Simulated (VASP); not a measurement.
# Ta3N (P-3m1) in VASP: notebook, part 2 of 2

VASP 6.6.1. Earlier steps stand in the parts before.

### Step 3. Single point, PBEsol (strain +0.000 along x and y, +0.080 along z)

INCAR

```
ALGO     = Normal         # electronic algorithm
EDIFF    = 1E-7           # SCF threshold, eV
ENCUT    = 520            # plane-wave cutoff, eV
GGA      = PS             # functional
ISIF     = 2              # what is computed and relaxed
ISMEAR   = 0              # smearing method
LASPH    = True           # aspherical terms in the spheres
LCHARG   = True           # write CHGCAR
LELF     = True           # ELF
LREAL    = False          # projectors in reciprocal space
LVHAR    = True         
LWAVE    = False          # write WAVECAR
NBANDS   = 27             # bands
NELM     = 60             # most SCF steps
PREC     = Accurate       # precision mode
SIGMA    = 0.15           # smearing width, eV
```

KPOINTS

```
k-points
0
Gamma
  18 18 8
```

POSCAR

```
Ta3N
1.0
    3.0005045844      0.0000000000      0.0000000000
   -1.5002522922      2.5985131942      0.0000000000
    0.0000000000      0.0000000000      8.0459191266
Ta N
3 1
Direct
    0.0000000000      0.0000000000      0.5000000000
    0.3333333333      0.6666666667      0.1725859884
    0.6666666667      0.3333333333      0.8274140116
    0.0000000000      0.0000000000      0.0000000000
```

Potentials or basis: VASP PAW PBE potentials, release 64 (Ta_pv, N).

Started as:

```sh
cat potpaw_PBE.64/Ta_pv/POTCAR potpaw_PBE.64/N/POTCAR > POTCAR
mpirun -np 1 vasp_std > vasp.out
```

OUTCAR:

```text
EDIFF = 1E-7
   ENCUT = 520
   GGA = PS
   ISIF = 2
   ISMEAR = 0
   LASPH = True
   LREAL = False
   NELM = 60
   PREC = Accurate

 ion  position               nearest neighbor table
   1  0.000  0.000  0.500-   2 3.15   3 3.15   2 3.15   3 3.15   3 3.15   2 3.15
   2  0.333  0.667  0.173-   4 2.22   4 2.22   4 2.22   1 3.15   1 3.15   1 3.15   3 3.27   3 3.27
                             3 3.27
[... 925 lines left out ...]
  Direction    XX          YY          ZZ          XY          YZ          ZX
  --------------------------------------------------------------------------------------
  -------------------------------------------------------------------------------------
  Total       -5.3146403     -5.3146403     -9.0942955      0.0000000      0.0000000      0.0000000
  in kB     -135.7342906   -135.7342906   -232.2655287      0.0000000      0.0000000      0.0000000
  external PRESSURE =    -167.9113699 kB  Pullay stress =       0.0000000 kB

 VOLUME and BASIS-vectors are now :
 -----------------------------------------------------------------------------
  energy-cutoff  :      520.00
  volume of cell :       62.73
      direct lattice vectors                 reciprocal lattice vectors
     3.000504584  0.000000000  0.000000000     0.333277278  0.192417726  0.000000000
    -1.500252292  2.598513194  0.000000000     0.000000000  0.384835452  0.000000000
     0.000000000  0.000000000  8.045919127     0.000000000  0.000000000  0.124286608

 POSITION                                       TOTAL-FORCE (eV/Angst)
 -----------------------------------------------------------------------------------
      0.00000      0.00000      4.02296         0.000000      0.000000      0.000000
     -0.00000      1.73234      1.38861        -0.000000     -0.000000     -0.068573
      1.50025      0.86617      6.65731         0.000000      0.000000      0.068573
      0.00000      0.00000      0.00000         0.000000      0.000000      0.000000
 -----------------------------------------------------------------------------------
    total drift:                                0.000000     -0.000000      0.000000

  FREE ENERGIE OF THE ION-ELECTRON SYSTEM (eV)
  ---------------------------------------------------
  free  energy   TOTEN  =       -48.0854405876 eV

  energy  without entropy=      -48.0395834339  energy(sigma->0) =      -48.06251201
```

OSZICAR:

```text
N       E                     dE             d eps       ncg     rms          rms(c)
DAV:   1     0.330474946615E+03    0.33047E+03   -0.21091E+04 14364   0.146E+03
DAV:   2    -0.358613885241E+02   -0.36634E+03   -0.35802E+03 16284   0.422E+02
DAV:   3    -0.516992499953E+02   -0.15838E+02   -0.15515E+02 18476   0.798E+01
DAV:   4    -0.519666320256E+02   -0.26738E+00   -0.26565E+00 18290   0.100E+01
DAV:   5    -0.519703047182E+02   -0.36727E-02   -0.36674E-02 18607   0.105E+00    0.269E+01
DAV:   6    -0.486134586317E+02    0.33568E+01   -0.15216E+01 18669   0.218E+01    0.124E+01
DAV:   7    -0.481823974891E+02    0.43106E+00   -0.23653E+00 18211   0.859E+00    0.542E+00
DAV:   8    -0.481776140323E+02    0.47835E-02   -0.13789E+00 19677   0.511E+00    0.159E+00
DAV:   9    -0.480890640755E+02    0.88550E-01   -0.69700E-01 18612   0.531E+00    0.585E-01
DAV:  10    -0.480858501110E+02    0.32140E-02   -0.34107E-02 18593   0.945E-01    0.211E-01
DAV:  11    -0.480854523810E+02    0.39773E-03   -0.24986E-03 19987   0.327E-01    0.727E-02
DAV:  12    -0.480854440632E+02    0.83177E-05   -0.21924E-04 18323   0.982E-02    0.251E-02
DAV:  13    -0.480854410417E+02    0.30215E-05   -0.25025E-05 19827   0.269E-02    0.936E-03
DAV:  14    -0.480854406493E+02    0.39240E-06   -0.43722E-06 18382   0.101E-02    0.233E-03
DAV:  15    -0.480854405876E+02    0.61751E-07   -0.72816E-07 16191   0.435E-03
   1 F= -.48085441E+02 E0= -.48062512E+02  d E =-.458572E-01
```

stdout:

```text
POSCAR found type information on POSCAR TaN
 POSCAR found :  2 types and       4 ions
 scaLAPACK will be used
 -----------------------------------------------------------------------------
|                                                                             |
|                                                                             |
|     You enforced a specific xc type in the INCAR file but a different       |
|     I HOPE YOU KNOW WHAT YOU ARE DOING!                                     |
|                                                                             |
 -----------------------------------------------------------------------------

 LDA part: xc-table for (Slater+PW92), standard interpolation
 POSCAR, INCAR and KPOINTS ok, starting setup
 FFT: planning ... GRIDC
 FFT: planning ... GRID_SOFT
 FFT: planning ... GRID
 WAVECAR not read
 entering main loop
```

It took 3.5 min on 1 thread of Intel Xeon 6975P-C (Granite Rapids), shared host; peak memory 0.46 GiB.

What came out:

```
Free energy            : -48.0854 eV
Pressure               : -16.8 GPa
Largest force          : 0.069 eV/Å
Band gap on the k mesh : zero (bands 19 and 20 overlap by 0.65 eV)
```

Forces on the atoms (eV/Å):
```
Ta   0.000  0.000  0.000
Ta   0.000  0.000 -0.069
Ta   0.000  0.000  0.069
N    0.000  0.000  0.000
```

Stress tensor (GPa, compression positive):
```
-13.57   0.00   0.00
  0.00 -13.57   0.00
  0.00   0.00 -23.23
```

Levels at points of the mesh, in eV from the Fermi level:
```tsv
k point	band 15	band 16	band 17	band 18	band 19	band 20	band 21	band 22	band 23	band 24
(0.00, 0.00, 0.00)	-3.69	-1.67	-0.80	-0.08	-0.08	0.66	0.66	0.68	1.82	1.82
(0.50, 0.00, 0.00)	-3.49	-2.84	-0.97	-0.57	-0.11	0.98	1.22	3.51	3.97	4.17
(0.00, 0.00, 0.50)	-4.03	-1.47	-1.30	0.02	0.02	0.79	0.79	0.85	1.53	1.53
(0.50, 0.00, 0.50)	-3.44	-2.66	-1.23	-1.05	0.23	0.49	1.81	2.49	4.47	4.72
```

Caveat: the cell differs from its parent crystal (strain +0.000 along x and y, +0.080 along z); the stress differs along the axes, from -23 to -14 GPa; the PAW data sets were made with another functional, which shifts forces and pressure a little; spin-orbit coupling is left out, which moves the levels of the heavy elements.

### Step 4. Single point, PBEsol (strain +0.040 along x and y, +0.000 along z)

INCAR

```
  PREC = Accurate
  ENCUT = 520
  EDIFF = 1E-6
  ISMEAR = 0
  SIGMA = 0.15
  LREAL = False
  LASPH = True
  NELM = 100
  ALGO = Normal
  ISIF = 2
  LWAVE = False
  LCHARG = False
  GGA = PS
  NBANDS = 27
```

KPOINTS

```
Automatic mesh
0
Gamma
  18 18 8
```

POSCAR

```
Ta3N
1.0
    3.1205247677      0.0000000000      0.0000000000
   -1.5602623839      2.7024537220      0.0000000000
    0.0000000000      0.0000000000      7.4499251172
Ta N
3 1
Direct
    0.0000000000      0.0000000000      0.5000000000
    0.3333333333      0.6666666667      0.1725859884
    0.6666666667      0.3333333333      0.8274140116
    0.0000000000      0.0000000000      0.0000000000
```

Started as:

```sh
cat potpaw_PBE.64/Ta_pv/POTCAR potpaw_PBE.64/N/POTCAR > POTCAR
mpirun -np 1 vasp_std > vasp.out
```

Wall time 2.6 min (1 thread of Intel Xeon 6975P-C (Granite Rapids), shared host); peak memory 0.46 GiB.

It converged, with:

```
Free energy            : -48.1462 eV
Pressure               : -17.3 GPa
Largest force          : 0.655 eV/Å
Band gap on the k mesh : zero (bands 19 and 20 overlap by 0.81 eV)
```

Forces in eV/Å, atoms in the order of the input:
```
Ta   0.000  0.000  0.000
Ta   0.000  0.000 -0.655
Ta   0.000  0.000  0.655
N    0.000  0.000  0.000
```

Stress tensor (GPa, compression positive):
```
-18.74   0.00   0.00
  0.00 -18.74   0.00
  0.00   0.00 -14.51
```

Levels at points of the mesh, in eV from the Fermi level:
| k point | band 17 | band 18 | band 19 | band 20 | band 21 | band 22 |
| --- | --- | --- | --- | --- | --- | --- |
| (0.00, 0.00, 0.00) | -0.62 | -0.62 | 0.01 | 0.14 | 0.14 | 1.10 |
| (0.50, 0.00, 0.00) | -1.24 | -0.41 | 0.48 | 0.50 | 0.75 | 2.95 |
| (0.00, 0.00, 0.50) | -0.94 | -0.35 | -0.35 | 0.44 | 0.44 | 1.15 |
| (0.50, 0.00, 0.50) | -1.40 | -1.05 | 0.07 | 0.94 | 1.19 | 2.25 |

Caveat: the cell differs from its parent crystal (strain +0.040 along x and y, +0.000 along z); the cell stands under tension; the PAW data sets were made with another functional, which shifts forces and pressure a little; spin-orbit coupling is left out, which moves the levels of the heavy elements.

### Step 5. Overview

```tsv
cell	gap on the mesh (eV)	pressure (GPa)	largest force (eV/Å)
a = 3.241, b = 3.241, c = 6.854 Å, angles 90.0, 90.0, 120.0°, 4 atoms	none	-14.5	1.08
a = 3.001, b = 3.001, c = 8.046 Å, angles 90.0, 90.0, 120.0°, 4 atoms	none	-16.8	0.07
a = 3.121, b = 3.121, c = 7.450 Å, angles 90.0, 90.0, 120.0°, 4 atoms	none	-17.3	0.66
```

Alike in all rows: task single point; level PBEsol; potentials or basis VASP PAW PBE potentials, release 64 (Ta_pv, N); no spin polarisation; k mesh 18 × 18 × 8; cutoff (eV) 520; smearing gaussian 0.15 eV.

Caveats: the PAW data sets were made with another functional, which shifts forces and pressure a little; spin-orbit coupling is left out, which moves the levels of the heavy elements; the stress differs along the axes, from -21 to -2 GPa (at least some runs); the stress differs along the axes, from -23 to -14 GPa (at least some runs); the cell stands under tension (at least some runs).

Absolute energies hang on the potentials; compare differences alone.
